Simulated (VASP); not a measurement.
# RbOs2 (P-3m1) in VASP: single point with PBE

Aim: the single point of RbOs2 with PBE.

All numbers are computed with VASP 6.6.1; they aren't measurements. Logs are shortened: lines on timing, memory, paths and dates and some standing lists are left out, and cuts for length are marked.

**1. The cell of the first run**

Symmetry: P-3m1, No. 164, trigonal system. The conventional cell has a = 4.047 Å, b = 4.047 Å, c = 5.991 Å, α = 90.00°, β = 90.00°, γ = 120.00°. Rb (site symmetry -3m) has 12 Os at 3.64 to 3.96 Å and 6 Rb at 4.05 Å within 4.8 Å. Os (site symmetry 3m) has 3 Os at 2.37 Å within 3.1 Å.

**2. Single point, PBE**

Contents of INCAR:

```
SYSTEM = RbOs2
PREC = Accurate
ENCUT = 600
EDIFF = 1E-6
ISMEAR = 0
SIGMA = 0.1
LREAL = .FALSE.
LASPH = .TRUE.
NELM = 120
ALGO = Normal
ISIF = 2
LWAVE = .FALSE.
LCHARG = .FALSE.
GGA = PE
NBANDS = 20
GGA_COMPAT = .FALSE.
```

Contents of KPOINTS:

```
regular mesh
0
G
  15 15 10
  0 0 0
```

Contents of POSCAR:

```
RbOs2
1.0
    4.0474885903      0.0000000000      0.0000000000
   -2.0237442951      3.5052279407      0.0000000000
    0.0000000000      0.0000000000      5.9912631698
Rb Os
1 2
Direct
    0.0000000000      0.0000000000      0.0000000000
    0.6666666667      0.3333333333      0.5334655703
    0.3333333333      0.6666666667      0.4665344297
```

Potentials or basis: VASP PAW PBE potentials, release 64 (Rb_sv, Os).

Started as:

```console
$ cat potpaw_PBE.64/Rb_sv/POTCAR potpaw_PBE.64/Os/POTCAR > POTCAR
$ mpirun -np 1 vasp_std > vasp.out
```

OUTCAR:

```text
SYSTEM = RbOs2
   PREC = Accurate
   ENCUT = 600
   EDIFF = 1E-6
   ISMEAR = 0
   LREAL = .FALSE.
   LASPH = .TRUE.
   NELM = 120
   ISIF = 2
   GGA = PE

 ion  position               nearest neighbor table
   1  0.000  0.000  0.000-   2 3.64   3 3.64   3 3.64   2 3.64   2 3.64   3 3.64   2 3.96   3 3.96
                             3 3.96   2 3.96   2 3.96   3 3.96
   2  0.667  0.333  0.533-   3 2.37   3 2.37   3 2.37   1 3.64   1 3.64   1 3.64   1 3.96   1 3.96
                             1 3.96
   3  0.333  0.667  0.467-   2 2.37   2 2.37   2 2.37   1 3.64   1 3.64   1 3.64   1 3.96   1 3.96
                             1 3.96

  LATTYP: Found a hexagonal cell.
 ALAT       =     4.0474885903
 C/A-ratio  =     1.4802421393

  Lattice vectors:

 A1 = (   4.0474885903,   0.0000000000,   0.0000000000)
 A2 = (  -2.0237442951,   3.5052279407,   0.0000000000)
 A3 = (   0.0000000000,   0.0000000000,   5.9912631698)

Analysis of symmetry for initial positions (statically):
=====================================================================
 Subroutine PRICEL returns:
 Original cell was already a primitive cell.

 Routine SETGRP: Setting up the symmetry group for a
 hexagonal supercell.

 Subroutine GETGRP returns: Found 12 space group operations
 (whereof 12 operations were pure point group operations)
 out of a pool of 24 trial point group operations.

The static configuration has the point symmetry D_3d.

Analysis of symmetry for dynamics (positions and initial velocities):
=====================================================================
 Subroutine PRICEL returns:
 Original cell was already a primitive cell.

 Routine SETGRP: Setting up the symmetry group for a
 hexagonal supercell.

 Subroutine GETGRP returns: Found 12 space group operations
 (whereof 12 operations were pure point group operations)
 out of a pool of 24 trial point group operations.

The dynamic configuration has the point symmetry D_3d.

 Subroutine INISYM returns: Found 12 space group operations
 (whereof 12 operations are pure point group operations),
 and found     1 'primitive' translations

----------------------------------------------------------------------------------------

                                     Primitive cell

  volume of cell :      85.0003

[... 86 lines left out ...]
   LSORBIT =      F    spin-orbit coupling
   LASPH  =      T    aspherical Exc in radial PAW
   ENCUT  =  600.0 eV  44.10 Ry    6.64 a.u.   8.08  8.08 11.97*2*pi/ulx,y,z
   NELM   =    120;   NELMIN=  2; NELMDL= -5     # of ELM steps
   EDIFF  = 0.1E-05   stopping-criterion for ELM
   LREAL  =      F    real-space projection
   EDIFFG = 0.1E-04   stopping-criterion for IOM
   NSW    =      0    number of steps for IOM
   IBRION =     -1    ionic relax: 0-MD 1-quasi-New 2-CG
   NFREE  =      0    steps in history (QN), initial steepest desc. (CG)
   ISIF   =      2    stress and relaxation
   ISYM   =      2    0-nonsym 1-usesym 2-fastsym
   POTIM  = 0.5000    time-step for ionic-motion
   TEBEG  =    0.0;   TEEND  =   0.0 temperature during run
   PSTRESS=    0.0 pullay stress
   NELECT =      25.0000    total number of electrons
   NUPDOWN=      -1.0000    fix difference up-down
   EMIN   =  10.00;   EMAX   =-10.00  energy-range for DOS
   EFERMI =   0.00;   METHOD = LEGACY
   ISMEAR =     0;   SIGMA  =   0.10  broadening in eV -4-tet -1-fermi 0-gaus
   EFERMI_NEDOS =   21; number of points for ismear=-14 and -15
   IALGO  =     38    algorithm
   IMIX   =      4    mixing-type and parameters
     AMIX     =   0.40;   BMIX     =  1.00
     AMIX_MAG =   1.60;   BMIX_MAG =  1.00
  volume/ion in A,a.u.               =      28.33       191.20
  Fermi-wavevector in a.u.,A,eV,Ry     =   1.088716  2.057376 16.127030  1.185303
  Thomas-Fermi vector in A             =   2.224904
   LORBIT       =      0    0 simple, 1 ext, 2 COOP (PROOUT), +10 PAW based schemes
   GGA     = PE    functional components
   LHFCALC =     F    Hartree Fock is set to
   AEXX    =    0.0000 exact exchange contribution
   IVDW    =     0    specifies the selected vdW correction
   LEPSILON=     F    determine dielectric tensor
   LRPA    =     F    only Hartree local field effects (RPA)
 non-spin polarized calculation
 Gauss-broadening in eV      SIGMA  =   0.10
  energy-cutoff  :      600.00
  volume of cell :       85.00
 maximum number of plane-waves:      2872
   NGX = 17   NGY = 17   NGZ = 23

 number of electron      25.0000001 magnetization

 Free energy of the ion-electron system (eV)
  ---------------------------------------------------
  ext. energy  EPLUGINS =         0.00000000
  ---------------------------------------------------
  free energy    TOTEN  =       -20.33162101 eV

  energy without entropy =      -20.32057846  energy(sigma->0) =      -20.32609974

 E-fermi :   2.4822     XC(G=0):  -9.4510

 val. band max:        2.4776012410   @ k =  -0.1333   0.4000   0.3000
 cond. band min:       2.4821800510   @ k =  -0.1333   0.4000   0.2000
 fundamental gap:      0.0045788099
 Fermi energy:         2.4821551653

 k-point     1 :       0.0000    0.0000    0.0000
  band No.  band energies     occupation
      1     -24.4492      2.00000
      2      -8.5605      2.00000
      3      -8.3699      2.00000
      4      -8.3699      2.00000
      5      -3.9326      2.00000
      6      -0.8259      2.00000
[... 541 lines left out ...]
     19       7.5857      0.00000
     20       8.0566      0.00000

 [... further k-points ...]

------------------------ aborting loop because EDIFF is reached ----------------------------------------

  FORCE on cell =-STRESS in cart. coord.  units (eV):
  Direction    XX          YY          ZZ          XY          YZ          ZX
  --------------------------------------------------------------------------------------
  -------------------------------------------------------------------------------------
  Total       -0.3689471     -0.3689471     -0.0480687     -0.0000000     -0.0000000      0.0000000
  in kB       -6.9543156     -6.9543156     -0.9060515     -0.0000000     -0.0000000      0.0000000
  external PRESSURE =      -4.9382275 kB  Pullay stress =       0.0000000 kB

 VOLUME and BASIS-vectors are now :
 -----------------------------------------------------------------------------
  energy-cutoff  :      600.00
  volume of cell :       85.00
      direct lattice vectors                 reciprocal lattice vectors
     4.047488590  0.000000000  0.000000000     0.247066787  0.142644076  0.000000000
    -2.023744295  3.505227941  0.000000000     0.000000000  0.285288152  0.000000000
     0.000000000  0.000000000  5.991263170     0.000000000  0.000000000  0.166909710

 POSITION                                       TOTAL-FORCE (eV/Angst)
 -----------------------------------------------------------------------------------
      0.00000      0.00000      0.00000         0.000000      0.000000      0.000000
      2.02374      1.16841      3.19613         0.000000      0.000000     -0.051593
     -0.00000      2.33682      2.79513        -0.000000      0.000000      0.051593
 -----------------------------------------------------------------------------------
    total drift:                                0.000000     -0.000000     -0.000000

  FREE ENERGIE OF THE ION-ELECTRON SYSTEM (eV)
  ---------------------------------------------------
  free  energy   TOTEN  =       -20.3316210124 eV

  energy  without entropy=      -20.3205784636  energy(sigma->0) =      -20.32609974
```

It took 4.4 min on 1 thread of Intel Xeon Platinum 8259CL at 2.50GHz (Skylake/Cascade Lake), shared host; peak memory 0.58 GiB.

Results:

```yaml
Free_energy: -20.3316 eV
Pressure: -0.5 GPa
Largest_force: 0.052 eV/Å
Band_gap_on_the_k_mesh: zero (an odd number of electrons rules out a gap without spin polarisation)
```

Forces on the atoms (eV/Å):
```
Rb   0.000  0.000  0.000
Os   0.000  0.000 -0.052
Os   0.000  0.000  0.052
```

Caveat: spin-orbit coupling is left out, which moves the levels of the heavy elements.
